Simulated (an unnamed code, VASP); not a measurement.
# Al5TeO4 in VASP and in the unnamed code

```xyz
10
Lattice="3.0477 0.0000 0.0000 -1.5239 2.6394 0.0000 0.0000 0.0000 17.2378" Properties=species:S:1:pos:R:3 pbc="T T T"
Al    0.0000    0.0000    0.0000
Al    0.0000    0.0000    3.0885
Al    1.5239    0.8798    5.9305
Al    0.0000    1.7596   11.3073
Al    0.0000    0.0000   14.1493
Te    0.0000    0.0000    8.6189
O     0.0000    1.7596   16.2575
O     1.5239    0.8798    0.9804
O     0.0000    1.7596    3.0811
O     1.5239    0.8798   14.1568
```

Alike in both runs: functional PBE; k mesh 6 × 6 × 2; occupations gaussian, width 0.1 eV; no spin polarisation.

The unnamed code relaxed the structure, and its values are those at the end. VASP's run is a single point on that final structure, the one shown.

|  | VASP | unnamed code |
| --- | --- | --- |
| version | VASP 6.6.1 | unnamed code |
| potentials or method | VASP PAW PBE potentials, release 64 (Al, Te, O) | scalar-relativistic, plane waves, PAW |
| plane-wave cutoff (eV) | 520 | 420 |
| valence electrons in the cell | 45 | 55 |

|  | VASP | unnamed code | unnamed code less VASP |
| --- | --- | --- | --- |
| gap on the k mesh at the Fermi level (eV) | none | none | - |
| pressure (GPa) | -0.1 | 0.0 | +0.06 |
| rms of the force components (eV/Å) | 0.003 | 0.004 | +0.0012 |

A gap of «none» marks a metal or a gap that the smearing closes. The functional is the same, so the differences come from potentials, cutoffs and numerics. VASP's potentials hold 45 valence electrons a cell and the unnamed code's 55, so a difference there can come from the potentials and not from the codes.

The k mesh is coarse, so the values compare programs but aren't converged. Neither program's run includes spin-orbit coupling.

Cost of the runs:

- unnamed code: 110 s of wall time on 1 thread of an Intel Xeon at 2.7 GHz, started by `dft run input.yaml --threads 1 --pin off --max-ram 2560MiB --backend cpu --events-out ev --progress --plain --runs-dir out`.

Each run was timed once on a host shared with other jobs, which can slow it. The unnamed code's time covers its whole relaxation, of 19 steps. The unnamed code was a development build.
